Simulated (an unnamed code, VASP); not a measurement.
# Sn: VASP beside the unnamed code

```xyz
2
Lattice="0.0000 3.2333 3.2333 3.2333 0.0000 3.2333 3.2333 3.2333 0.0000" Properties=species:S:1:pos:R:3 pbc="T T T"
Sn    4.8500    4.8500    4.8500
Sn    3.2333    3.2333    3.2333
```

Alike in both runs: task relaxation of cell and atoms; functional HSE06; k mesh 4 × 4 × 4; occupations fermi-dirac, width 0.05 eV; no spin polarisation.

|  | VASP | unnamed code |
| --- | --- | --- |
| version | VASP 6.6.1 | unnamed code |
| potentials or method | VASP PAW PBE potentials, release 64 (Sn_d) | unnamed-code PAW |
| plane-wave cutoff (eV) | 600 | 420 |
| valence electrons in the cell | 28 | 28 |

The unnamed code gave:

| Property | Result |
| --- | --- |
| gap on the k mesh at the Fermi level, each at its own relaxed structure (eV) | none |
| relaxed volume (Å³/atom) | 35.62 |
| relaxed length of the cell vector where the two differ most in proportion (Å) | 4.653 |

What did VASP give for the same quantities?

gap on the k mesh at the Fermi level, each at its own relaxed structure (eV): none; relaxed volume (Å³/atom): 35.63; relaxed length of the cell vector where the two differ most in proportion (Å): 4.654.

A gap of «none» marks a metal or a gap that the smearing closes.

The k mesh is coarse, so the values compare programs but aren't converged. Noted on the unnamed code's run: the plane-wave basis is chosen anew once the cell has moved, so the energies of steps on either side of that aren't comparable.

How long it took:

|  | VASP | unnamed code |
| --- | --- | --- |
| wall time | not given | 184 s |
| run on | 1 core | 2 threads |
| processor | virtual AMD Turin | Intel Xeon at 2.5 GHz (Skylake/Cascade Lake) |
| launch command | `mpirun -np 1 vasp_std > vasp.out` | `dft run input.yaml --threads 2 --pin off --max-ram 5632MiB --backend cpu --events-out ev --progress --plain --runs-dir out` |

Each run was timed once on a host shared with other jobs, which can slow it. The unnamed code's time covers its whole relaxation, of 5 steps. The unnamed code was a development build.
